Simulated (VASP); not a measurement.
## Ge: single point with PBEsol

Ge:

```
Ge
1.0
    11.46470    0.00000    0.00000
     0.00000   11.46470    0.00000
     0.00000    0.00000   11.46470
Ge
64
Cartesian
  1.0597 0.5249 10.9126
  0.3080 10.8133 7.1025
  10.9674 8.1575 1.0928
  2.1122 8.1406 4.1146
  4.6813 11.0285 9.4948
  5.3120 10.4230 5.8076
  5.1485 5.3087 1.6353
  5.3261 2.6057 4.3242
  0.8107 2.9391 4.0627
  3.0495 2.2544 7.2235
  2.9623 5.8935 0.1894
  2.2833 7.5810 9.7867
  6.1420 1.7081 10.2434
  7.3294 0.5657 6.7580
  7.8598 6.0186 3.9771
  8.2728 4.6485 6.0068
  2.8189 1.3990 1.0542
  3.7796 0.8758 5.2555
  2.5272 9.8180 2.0207
  5.5914 6.8744 4.6145
  6.8084 3.8913 0.1277
  10.5020 3.5910 6.1433
  6.5275 7.5146 0.8986
  8.7705 8.8024 7.0544
  4.3077 4.8147 4.0256
  2.3906 4.1705 5.6415
  4.3896 10.9893 0.5096
  4.1966 8.6457 8.5053
  9.2764 2.5167 1.9032
  0.5592 5.3877 7.1291
  8.7986 9.9452 10.6271
  10.3674 1.4708 7.6966
  2.0441 0.7172 3.4145
  2.3606 0.0896 8.5999
  1.3326 6.7116 2.0106
  2.5204 4.5359 9.1045
  8.6505 11.0279 1.7913
  8.4907 1.0592 9.4375
  8.7949 5.1398 1.6872
  7.8265 6.2950 7.8205
  7.5030 1.5947 3.5559
  5.0786 3.2533 8.4188
  4.5873 9.0397 3.7107
  4.9592 7.2106 10.4372
  9.4379 11.1007 5.7119
  9.9961 0.8547 11.4377
  9.4081 7.8363 4.7287
  8.9551 7.1884 11.2316
  11.2614 4.8981 2.8628
  0.9995 2.4008 8.9722
  10.2073 9.4906 3.0379
  10.6442 9.4215 8.9340
  3.8256 3.4554 11.2140
  6.5442 2.9276 6.4377
  6.2599 9.9430 1.7427
  6.0635 8.1030 6.8279
  0.0524 6.4548 4.8554
  10.0786 6.9311 8.8270
  0.7006 10.2729 4.3932
  0.8699 9.3950 10.9146
  10.0226 1.6977 4.2722
  6.2088 5.2921 9.4763
  7.3640 10.5904 4.2431
  7.0592 10.3244 8.6462
```

```yaml
Program: VASP 6.6.1
Task: single point
Functional: PBEsol
Potentials_or_basis: VASP PAW PBE potentials, release 64 (Ge_d)
Cutoff: 520 eV
k_mesh: 1 × 1 × 1
Occupations: fermi-dirac, width 0.05 eV
Spin: no spin polarisation
```

* Pressure: -1.3 GPa
* Largest force: 0.026 eV/Å

Forces in eV/Å, atoms in the order of the input:
```
Ge   0.003  0.009  0.007
Ge   0.004  0.000 -0.003
Ge   0.000  0.001  0.006
Ge   0.004  0.001 -0.002
Ge  -0.011 -0.017 -0.002
Ge  -0.005 -0.007 -0.009
Ge   0.004  0.014 -0.002
Ge  -0.008  0.007  0.006
Ge  -0.010 -0.006 -0.011
Ge   0.008 -0.004  0.000
Ge   0.003  0.010  0.016
Ge   0.000  0.002 -0.011
Ge  -0.002  0.003 -0.001
Ge   0.013 -0.001  0.008
Ge  -0.001  0.002  0.008
Ge   0.005  0.008  0.004
Ge  -0.002 -0.001 -0.003
Ge   0.005 -0.001  0.000
Ge   0.000  0.003  0.008
Ge   0.008 -0.003 -0.001
Ge  -0.009  0.009 -0.006
Ge  -0.004 -0.002  0.004
Ge   0.011 -0.001 -0.013
Ge  -0.005  0.014 -0.008
Ge   0.004  0.000  0.000
Ge  -0.002 -0.009 -0.010
Ge   0.003  0.005 -0.007
Ge  -0.004 -0.005  0.007
Ge  -0.009  0.010 -0.004
Ge  -0.007  0.017 -0.001
Ge  -0.007  0.002  0.000
Ge  -0.005  0.005  0.004
Ge   0.000  0.003 -0.005
Ge   0.008  0.002 -0.005
Ge   0.002 -0.002 -0.010
Ge  -0.013 -0.003 -0.011
Ge   0.003 -0.010 -0.008
Ge   0.008 -0.004  0.007
Ge   0.011 -0.008  0.007
Ge  -0.002 -0.005  0.001
Ge  -0.003 -0.002 -0.007
Ge   0.007 -0.009  0.002
Ge   0.004  0.003  0.010
Ge   0.000  0.010 -0.001
Ge  -0.006 -0.006  0.003
Ge  -0.007  0.002  0.005
Ge  -0.003 -0.006 -0.002
Ge  -0.023 -0.013 -0.003
Ge   0.016  0.008  0.005
Ge  -0.008  0.004  0.007
Ge   0.006 -0.005 -0.005
Ge   0.005  0.005  0.001
Ge  -0.005 -0.008  0.005
Ge  -0.004  0.000 -0.008
Ge  -0.001 -0.009 -0.013
Ge  -0.007  0.001  0.001
Ge  -0.003 -0.002  0.007
Ge   0.004 -0.013  0.013
Ge  -0.001  0.004  0.000
Ge   0.002 -0.006  0.001
Ge   0.018  0.007  0.007
Ge   0.009 -0.011  0.012
Ge   0.001  0.007  0.007
Ge  -0.003  0.002 -0.007
```

Stress tensor (GPa, compression positive):
```
-1.16 -0.37  0.15
-0.37 -1.34  0.07
 0.15  0.07 -1.27
```

Levels at points of the mesh, in eV from the Fermi level:
```csv
k point,band 444,band 445,band 446,band 447,band 448,band 449,band 450,band 451,band 452,band 453
"(0.00, 0.00, 0.00)",-0.50,-0.39,-0.38,-0.25,-0.23,0.20,0.32,0.46,0.53,0.60
```

Wall time 13 min on 4 MPI ranks on Oxide Virtual Turin-like Processor, on a shared host, peak memory 0.45 GiB a rank.

Caveat: the k points lie up to 0.55 Å⁻¹ apart; the PAW data sets were made with another functional, which shifts forces and pressure a little.
